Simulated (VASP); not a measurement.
# TiO (P6_3mc) in VASP: single point with PBE+U

Aim: the single point of TiO with PBE+U.

Program: VASP 6.6.1. These are calculated values, not measurements. Logs are shortened: lines on timing, memory, paths and dates and some standing lists are left out, and cuts for length are marked.

## Step 1: The cell of the first run

The structure is hexagonal, space group P6_3mc (No. 186). The conventional cell has a = 3.489 Å, b = 3.489 Å, c = 5.714 Å, α = 90.00°, β = 90.00°, γ = 120.00°. Within 2.8 Å of Ti (site symmetry 3m) lie 4 O at 2.14 Å. O (site symmetry 3m) has 4 Ti at 2.14 Å within 2.8 Å.

## Step 2: Single point, PBE+U, collinear spin, ferromagnetic start

Input file INCAR:

```
SYSTEM = TiO
PREC = Accurate ; ENCUT = 520
EDIFF = 1E-6 ; ISMEAR = 0
SIGMA = 0.05 ; LREAL = .False.
LASPH = .True. ; NELM = 150
ALGO = Normal ; ISIF = 2
LWAVE = .False. ; LCHARG = .False.
ISPIN = 2 ; MAGMOM = 2 2 0 0
LORBIT = 11 ; LMAXMIX = 4
LDAU = .True. ; LDAUTYPE = 2
LDAUL = 2 -1 ; LDAUU = 2 0
LDAUJ = 0 0 ; LDAUPRINT = 1
GGA = PE ; NBANDS = 30
```

Input file KPOINTS:

```
Automatic mesh
0
Gamma
  6 6 4
  0 0 0
```

Input file POSCAR:

```
TiO
1.0
    3.4887019800      0.0000000000      0.0000000000
   -1.7443509900      3.0213045400      0.0000000000
    0.0000000000      0.0000000000      5.7136883500
Ti O
2 2
Direct
    0.6666666667      0.3333333333      0.0000000000
    0.3333333333      0.6666666667      0.5000000000
    0.6666666667      0.3333333333      0.6252000000
    0.3333333333      0.6666666667      0.1252000000
```

Potentials or basis: VASP PAW PBE potentials, release 64 (Ti_sv, O).

Started as:

```sh
> cat potpaw_PBE.64/Ti_sv/POTCAR potpaw_PBE.64/O/POTCAR > POTCAR
> mpirun -np 1 vasp_std > vasp.out
```

OUTCAR:

```text
SYSTEM = TiO
   PREC = Accurate
   ENCUT = 520
   EDIFF = 1E-6
   ISMEAR = 0
   LREAL = .False.
   LASPH = .True.
   NELM = 150
   ISIF = 2
   ISPIN = 2
   LORBIT = 11
   GGA = PE

 ion  position               nearest neighbor table
   1  0.667  0.333  0.000-   4 2.14   4 2.14   4 2.14   3 2.14
   2  0.333  0.667  0.500-   3 2.14   3 2.14   3 2.14   4 2.14
   3  0.667  0.333  0.625-   2 2.14   2 2.14   2 2.14   1 2.14
   4  0.333  0.667  0.125-   1 2.14   1 2.14   1 2.14   2 2.14

  LATTYP: Found a hexagonal cell.
 ALAT       =     3.4887019800
 C/A-ratio  =     1.6377691138

  Lattice vectors:

 A1 = (   3.4887019800,   0.0000000000,   0.0000000000)
 A2 = (  -1.7443509900,   3.0213045400,   0.0000000000)
 A3 = (   0.0000000000,   0.0000000000,   5.7136883500)

Analysis of symmetry for initial positions (statically):
=====================================================================
 Subroutine PRICEL returns:
 Original cell was already a primitive cell.

 Routine SETGRP: Setting up the symmetry group for a
 hexagonal supercell.

 Subroutine GETGRP returns: Found 12 space group operations
 (whereof  6 operations were pure point group operations)
 out of a pool of 24 trial point group operations.

The static configuration has the point symmetry C_3v.
 The point group associated with its full space group is C_6v.

Analysis of symmetry for dynamics (positions and initial velocities):
=====================================================================
 Subroutine PRICEL returns:
 Original cell was already a primitive cell.

 Routine SETGRP: Setting up the symmetry group for a
 hexagonal supercell.

 Subroutine GETGRP returns: Found 12 space group operations
 (whereof  6 operations were pure point group operations)
 out of a pool of 24 trial point group operations.

The dynamic configuration has the point symmetry C_3v.
 The point group associated with its full space group is C_6v.

Analysis of structural, dynamic, and magnetic symmetry:
=====================================================================
 Subroutine PRICEL returns:
 Original cell was already a primitive cell.

 Routine SETGRP: Setting up the symmetry group for a
 hexagonal supercell.

 Subroutine GETGRP returns: Found 12 space group operations
 (whereof  6 operations were pure point group operations)
 out of a pool of 24 trial point group operations.

The overall configuration has the point symmetry C_3v.
 The point group associated with its full space group is C_6v.

 Subroutine INISYM returns: Found 12 space group operations
 (whereof  6 operations are pure point group operations),
 and found     1 'primitive' translations

----------------------------------------------------------------------------------------

                                     Primitive cell

  volume of cell :      60.2247

  direct lattice vectors                    reciprocal lattice vectors
     3.488701980  0.000000000  0.000000000     0.286639560  0.165491427  0.000000000
    -1.744350990  3.021304540  0.000000000     0.000000000  0.330982854  0.000000000
     0.000000000  0.000000000  5.713688350     0.000000000  0.000000000  0.175018296

[... 149 lines left out ...]
  o =  0.0631  v =  0.0000  0.0000  0.0000  0.0000  0.0000  0.5282 -0.0000  0.0000 -0.8491  0.0000      0.0000  0.0000  0.0000  0.0000  0.0000  0.0000  0.0000  0.0000  0.0000  0.0000
  o =  0.1269  v =  0.0000  0.0000  0.0000  0.0000  0.0000  0.0000 -0.0000 -1.0000  0.0000 -0.0000      0.0000  0.0000  0.0000  0.0000  0.0000  0.0000  0.0000  0.0000  0.0000  0.0000
  o =  0.1902  v =  0.0000  0.0000  0.0000  0.0000  0.0000 -0.0000  0.5282 -0.0000 -0.0000  0.8491      0.0000  0.0000  0.0000  0.0000  0.0000  0.0000  0.0000  0.0000  0.0000  0.0000
  o =  0.1902  v =  0.0000  0.0000  0.0000  0.0000  0.0000 -0.8491 -0.0000 -0.0000 -0.5282 -0.0000      0.0000  0.0000  0.0000  0.0000  0.0000  0.0000  0.0000  0.0000  0.0000  0.0000
  o =  0.2139  v =  0.0000  0.6534 -0.0000 -0.0000 -0.7570  0.0000  0.0000  0.0000  0.0000  0.0000      0.0000  0.0000  0.0000  0.0000  0.0000  0.0000  0.0000  0.0000  0.0000  0.0000
  o =  0.2139  v = -0.7570 -0.0000  0.0000  0.6534 -0.0000  0.0000  0.0000  0.0000  0.0000  0.0000      0.0000  0.0000  0.0000  0.0000  0.0000  0.0000  0.0000  0.0000  0.0000  0.0000
  o =  0.2343  v =  0.0000  0.7570  0.0000  0.0000  0.6534  0.0000  0.0000  0.0000  0.0000  0.0000      0.0000  0.0000  0.0000  0.0000  0.0000  0.0000  0.0000  0.0000  0.0000  0.0000
  o =  0.2343  v =  0.6534 -0.0000  0.0000  0.7570 -0.0000  0.0000  0.0000  0.0000  0.0000  0.0000      0.0000  0.0000  0.0000  0.0000  0.0000  0.0000  0.0000  0.0000  0.0000  0.0000
  o =  0.2635  v =  0.0000 -0.0000  1.0000 -0.0000 -0.0000  0.0000  0.0000  0.0000  0.0000  0.0000      0.0000  0.0000  0.0000  0.0000  0.0000  0.0000  0.0000  0.0000  0.0000  0.0000

atom =   2  type =  1  l = 2

 onsite density matrix

spin component  1

  0.2226  0.0000  0.0000 -0.0101 -0.0000
  0.0000  0.2256  0.0000  0.0000 -0.0101
  0.0000  0.0000  0.2635  0.0000 -0.0000
 -0.0101  0.0000  0.0000  0.2256  0.0000
 -0.0000 -0.0101 -0.0000  0.0000  0.2226

spin component  2

  0.1547  0.0000  0.0000 -0.0570 -0.0000
  0.0000  0.0986  0.0000 -0.0000 -0.0570
  0.0000  0.0000  0.1269 -0.0000 -0.0000
 -0.0570 -0.0000 -0.0000  0.0986  0.0000
 -0.0000 -0.0570 -0.0000  0.0000  0.1547

 occupancies and eigenvectors

  o =  0.0631  v =  0.0000  0.0000  0.0000  0.0000  0.0000 -0.0000  0.8491  0.0000 -0.0000  0.5282      0.0000  0.0000  0.0000  0.0000  0.0000  0.0000  0.0000  0.0000  0.0000  0.0000
  o =  0.0631  v =  0.0000  0.0000  0.0000  0.0000  0.0000 -0.5282 -0.0000 -0.0000 -0.8491 -0.0000      0.0000  0.0000  0.0000  0.0000  0.0000  0.0000  0.0000  0.0000  0.0000  0.0000
  o =  0.1269  v =  0.0000  0.0000  0.0000  0.0000  0.0000 -0.0000 -0.0000  1.0000  0.0000  0.0000      0.0000  0.0000  0.0000  0.0000  0.0000  0.0000  0.0000  0.0000  0.0000  0.0000
  o =  0.1902  v =  0.0000  0.0000  0.0000  0.0000  0.0000 -0.0000 -0.5282 -0.0000  0.0000  0.8491      0.0000  0.0000  0.0000  0.0000  0.0000  0.0000  0.0000  0.0000  0.0000  0.0000
  o =  0.1902  v =  0.0000  0.0000  0.0000  0.0000  0.0000 -0.8491  0.0000 -0.0000  0.5282 -0.0000      0.0000  0.0000  0.0000  0.0000  0.0000  0.0000  0.0000  0.0000  0.0000  0.0000
  o =  0.2139  v =  0.0000  0.6534  0.0000 -0.0000  0.7570  0.0000  0.0000  0.0000  0.0000  0.0000      0.0000  0.0000  0.0000  0.0000  0.0000  0.0000  0.0000  0.0000  0.0000  0.0000
  o =  0.2139  v = -0.7570  0.0000  0.0000 -0.6534 -0.0000  0.0000  0.0000  0.0000  0.0000  0.0000      0.0000  0.0000  0.0000  0.0000  0.0000  0.0000  0.0000  0.0000  0.0000  0.0000
  o =  0.2343  v =  0.0000 -0.7570  0.0000 -0.0000  0.6534  0.0000  0.0000  0.0000  0.0000  0.0000      0.0000  0.0000  0.0000  0.0000  0.0000  0.0000  0.0000  0.0000  0.0000  0.0000
  o =  0.2343  v = -0.6534 -0.0000 -0.0000  0.7570  0.0000  0.0000  0.0000  0.0000  0.0000  0.0000      0.0000  0.0000  0.0000  0.0000  0.0000  0.0000  0.0000  0.0000  0.0000  0.0000
  o =  0.2635  v =  0.0000  0.0000  1.0000  0.0000 -0.0000  0.0000  0.0000  0.0000  0.0000  0.0000      0.0000  0.0000  0.0000  0.0000  0.0000  0.0000  0.0000  0.0000  0.0000  0.0000

 number of electron      36.0000008 magnetization       1.3747355

 Free energy of the ion-electron system (eV)
  ---------------------------------------------------
  ext. energy  EPLUGINS =         0.00000000
  ---------------------------------------------------
  free energy    TOTEN  =       -30.20744124 eV

  energy without entropy =      -30.19899712  energy(sigma->0) =      -30.20321918

 E-fermi :   6.6897     XC(G=0): -10.3958

 val. band max:        6.6855133266   @ k =   0.5000   0.0000   0.0000
 cond. band min:       6.6909536294   @ k =   0.1667   0.0000   0.2500
 fundamental gap:      0.0054403028
 Fermi energy:         6.6896882856

 spin component 1

 k-point     1 :       0.0000    0.0000    0.0000
  band No.  band energies     occupation
      1     -52.1930      1.00000
      2     -52.1797      1.00000
      3     -28.5970      1.00000
      4     -28.4527      1.00000
      5     -28.3407      1.00000
      6     -28.3407      1.00000
[... 682 lines left out ...]
     29      12.8263      0.00000
     30      12.8263      0.00000
 Fermi energy:         6.6896882856

 spin component 2

 k-point     1 :       0.0000    0.0000    0.0000
  band No.  band energies     occupation
      1     -51.6504      1.00000
      2     -51.6370      1.00000
      3     -27.9625      1.00000
      4     -27.8450      1.00000
      5     -27.8450      1.00000
      6     -27.8262      1.00000
[... 682 lines left out ...]
     29      13.3952      0.00000
     30      13.3952      0.00000

------------------------ aborting loop because EDIFF is reached ----------------------------------------

  FORCE on cell =-STRESS in cart. coord.  units (eV):
  Direction    XX          YY          ZZ          XY          YZ          ZX
  --------------------------------------------------------------------------------------
  -------------------------------------------------------------------------------------
  Total       -6.9126378     -6.9126378     -5.9125182      0.0000000     -0.0000000      0.0000000
  in kB     -183.8990387   -183.8990385   -157.2925482      0.0000000     -0.0000000      0.0000000
  external PRESSURE =    -175.0302085 kB  Pullay stress =       0.0000000 kB

 VOLUME and BASIS-vectors are now :
 -----------------------------------------------------------------------------
  energy-cutoff  :      520.00
  volume of cell :       60.22
      direct lattice vectors                 reciprocal lattice vectors
     3.488701980  0.000000000  0.000000000     0.286639560  0.165491427  0.000000000
    -1.744350990  3.021304540  0.000000000     0.000000000  0.330982854  0.000000000
     0.000000000  0.000000000  5.713688350     0.000000000  0.000000000  0.175018296

 POSITION                                       TOTAL-FORCE (eV/Angst)
 -----------------------------------------------------------------------------------
      1.74435      1.00710      0.00000        -0.000000      0.000000     -0.399690
     -0.00000      2.01420      2.85684         0.000000     -0.000000     -0.399690
      1.74435      1.00710      3.57220         0.000000     -0.000000      0.399690
     -0.00000      2.01420      0.71535        -0.000000      0.000000      0.399690
 -----------------------------------------------------------------------------------
    total drift:                                0.000000     -0.000000      0.000678

  FREE ENERGIE OF THE ION-ELECTRON SYSTEM (eV)
  ---------------------------------------------------
  free  energy   TOTEN  =       -30.2074412412 eV

  energy  without entropy=      -30.1989971205  energy(sigma->0) =      -30.20321918

 total charge

# of ion       s       p       d       tot
------------------------------------------
    1        2.143   6.098   1.775  10.015
    2        2.143   6.098   1.775  10.015
    3        1.563   3.413   0.000   4.976
    4        1.563   3.413   0.000   4.976
--------------------------------------------------
tot          7.412  19.022   3.549  29.982

 magnetization (x)

# of ion       s       p       d       tot
------------------------------------------
    1        0.006   0.008   0.523   0.538
    2        0.006   0.008   0.523   0.538
    3        0.001  -0.014   0.000  -0.013
    4        0.001  -0.014   0.000  -0.013
--------------------------------------------------
tot          0.014  -0.012   1.047   1.049
```

Run time: 2.7 min. Hardware: 1 thread of AMD EPYC 7R43 (Zen 3), shared host; peak memory 0.19 GiB.

Results:

- Free energy: -30.2074 eV
- Pressure: -17.5 GPa
- Largest force: 0.400 eV/Å
- Net moment: 1.37 μB per cell
- Site moments: Ti +0.54; O -0.01 μB
- Valence electrons inside the program's atomic spheres: Ti 10.02; O 4.98

Forces on the atoms (eV/Å):
```
Ti   0.000  0.000 -0.400
Ti   0.000  0.000 -0.400
O    0.000  0.000  0.400
O    0.000  0.000  0.400
```

Stress tensor (GPa, compression positive):
```
-18.39   0.00   0.00
  0.00 -18.39   0.00
  0.00   0.00 -15.73
```

Levels at points of the mesh, in eV from the Fermi level:
Spin up:
| k point | band 17 | band 18 | band 19 | band 20 | band 21 | band 22 |
| --- | --- | --- | --- | --- | --- | --- |
| (0.00, 0.00, 0.00) | -1.64 | -0.26 | -0.26 | -0.07 | 0.61 | 0.61 |
| (0.50, 0.00, 0.00) | -1.11 | -0.79 | -0.11 | 0.27 | 0.34 | 0.83 |
| (0.00, 0.00, 0.50) | 0.04 | 0.04 | 0.24 | 0.24 | 0.24 | 0.24 |
| (0.50, 0.00, 0.50) | -0.45 | -0.45 | 0.28 | 0.28 | 0.55 | 0.55 |
Spin down:
| k point | band 13 | band 14 | band 15 | band 16 | band 17 | band 18 | band 19 | band 20 | band 21 | band 22 |
| --- | --- | --- | --- | --- | --- | --- | --- | --- | --- | --- |
| (0.00, 0.00, 0.00) | -5.94 | -5.89 | -5.71 | -5.71 | -1.28 | 0.62 | 0.62 | 0.64 | 1.47 | 1.47 |
| (0.50, 0.00, 0.00) | -5.87 | -5.70 | -5.57 | -5.43 | -0.53 | 0.00 | 0.27 | 0.88 | 1.21 | 1.64 |
| (0.00, 0.00, 0.50) | -5.84 | -5.84 | -5.84 | -5.84 | 0.38 | 0.38 | 1.14 | 1.14 | 1.14 | 1.14 |
| (0.50, 0.00, 0.50) | -5.64 | -5.64 | -5.57 | -5.57 | -0.02 | -0.02 | 1.03 | 1.03 | 1.42 | 1.42 |

Eigenvalues of the final occupation matrices:
| site | spin | trace | eigenvalues |
| --- | --- | --- | --- |
| site 1 d | 1 | 1.16 | 0.21 0.21 0.23 0.23 0.26 |
| site 1 d | 2 | 0.63 | 0.06 0.06 0.13 0.19 0.19 |
| site 2 d | 1 | 1.16 | 0.21 0.21 0.23 0.23 0.26 |
| site 2 d | 2 | 0.63 | 0.06 0.06 0.13 0.19 0.19 |

The state reached can hang on the start; a lower one may exist.
